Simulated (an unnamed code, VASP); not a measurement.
InSb: VASP beside the unnamed code

INCAR

```
SYSTEM = InSb
PREC = Accurate
ENCUT = 400
EDIFF = 1E-8
ISMEAR = -1
SIGMA = 0.03
LREAL = .FALSE.
LASPH = .TRUE.
NELM = 120
ALGO = Normal
ISIF = 2
LWAVE = .FALSE.
LCHARG = .FALSE.
GGA = CA
LEFG = .TRUE.
NBANDS = 16
GGA_COMPAT = .FALSE.
```

File KPOINTS:

```
regular mesh
0
G
  10 10 10
  0 0 0
```

POSCAR

```
InSb
1.0
    0.0000000000      3.2391000000      3.2067090000
    3.2391000000      0.0000000000      3.2067090000
    3.2391000000      3.2391000000      0.0000000000
In Sb
1 1
Direct
    0.0000000000      0.0000000000      0.0000000000
    0.7500000000      0.7500000000      0.7500000000
```

Input for the unnamed code:

```yaml
crystal:
  lattice:
    - [0.0, 3.2391, 3.206709]
    - [3.2391, 0.0, 3.206709]
    - [3.2391, 3.2391, 0.0]
  atoms:
    - { symbol: In, position: [0.0, 0.0, 0.0] }
    - { symbol: Sb, position: [0.75, 0.75, 0.75] }
kpoints:
  mp_grid: { grid: [10, 10, 10] }
scf:
  occupations: { method: fermi_dirac, width: 0.03 }
hamiltonian:
  xc: lda
  pseudopotentials: { kind: all_electron, datasets: crystal }
output:
  forces: true
  stress: true
  eigenvalues: true
  efg: { contact_densities: true }
```

Change from the starting cell: zz strain of -1 %, crystal datasets.

Alike in both runs: task electric field gradients; functional LDA; k mesh 10 × 10 × 10; occupations fermi-dirac, width 0.03 eV; no spin polarisation.

|  | VASP | unnamed code |
| --- | --- | --- |
| version | VASP 6.6.1 | unnamed code |
| potentials or method | VASP PAW LDA potentials, release 64 (In_d, Sb), cutoff 400 eV | all-electron PAW with datasets made for the crystal, scalar-relativistic |

VASP gave:

```
pressure (GPa)                                                : -0.1
traceless stress, the component that is largest in VASP (GPa) : 0.19
size of Vzz on the site where it differs most (V/Å²)          : 2.0
```

Task: What did the unnamed code give for the same quantities?

Result: Pressure (GPa): -0.1; traceless stress, the component that is largest in VASP (GPa): 0.19; size of Vzz on the site where it differs most (V/Å²): 2.2.

LDA's correlation is that of Perdew and Zunger in VASP and of Perdew and Wang (1992) in the unnamed code. The unnamed code ran all-electron here, and VASP with PAW potentials.

Neither program's run includes spin-orbit coupling.

Time and hardware:

- unnamed code: 22 s of wall time on 1 thread of an Arm Neoverse V1, started by `dft run input.yaml --threads 1 --pin off --max-ram 3072MiB --backend cpu --events-out ev --progress --plain --runs-dir out`.

Each run was timed once on a host shared with other jobs, which can slow it. A time includes anything else that the run computed. The unnamed code was a development build. These times show the scale of the cost.
